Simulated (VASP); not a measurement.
A run of VASP 6.6.1 is set up as follows.

The input INCAR:

```
PREC = Accurate
ENCUT = 600
EDIFF = 1E-6
ISMEAR = 0
SIGMA = 0.2
LREAL = False
LASPH = True
NELM = 200
ALGO = Normal
ISIF = 2
LWAVE = False
LCHARG = False
GGA = PE
NBANDS = 42
GGA_COMPAT = False
LMAXMIX = 6
```

Contents of KPOINTS:

```
regular mesh
0
Gamma
  3 3 3
```

File POSCAR:

```
Tb2TiSb3
1.0
    2.7109023797      1.5651402207      6.8895118751
   -2.7109023797      1.5651402207      6.8895118751
    0.0000000000     -3.1302804353      6.8895118765
Tb Ti Sb
2 1 3
Direct
    0.2223477232      0.2223477232      0.2223477232
    0.7776522768      0.7776522768      0.7776522768
    0.5000000000      0.5000000000      0.5000000000
    0.0000000000      0.0000000000      0.0000000000
    0.3722936421      0.3722936421      0.3722936421
    0.6277063579      0.6277063579      0.6277063579
```

Potentials or basis: VASP PAW PBE potentials, release 64 (Tb, Ti_sv, Sb).

Launch:

```bash
$ cat potpaw_PBE.64/Tb/POTCAR potpaw_PBE.64/Ti_sv/POTCAR potpaw_PBE.64/Sb/POTCAR > POTCAR
$ mpirun -np 1 vasp_std > vasp.out
```

(1) Predict the pressure.

(2) Estimate the largest force.

(3) Estimate the band gap on the k mesh.

## Answers

(1) 0.6 GPa.

(2) 0.109 eV/Å.

(3) zero (an odd number of electrons rules out a gap without spin polarisation).

Caveat: the k points lie up to 0.46 Å⁻¹ apart, too coarse for converged energies and pressures of a metal; spin-orbit coupling is left out, which moves the levels of the heavy elements; an odd number of electrons without spin polarisation forces a metal; a magnetic or distorted state may lie lower; semilocal functionals describe open f shells poorly, which spoils levels, moments and volumes.

The PBE single point behind this (6 atoms in its input) took 13 min on one MPI rank of Intel Xeon (Emerald Rapids). The host was shared, so the time is rough.
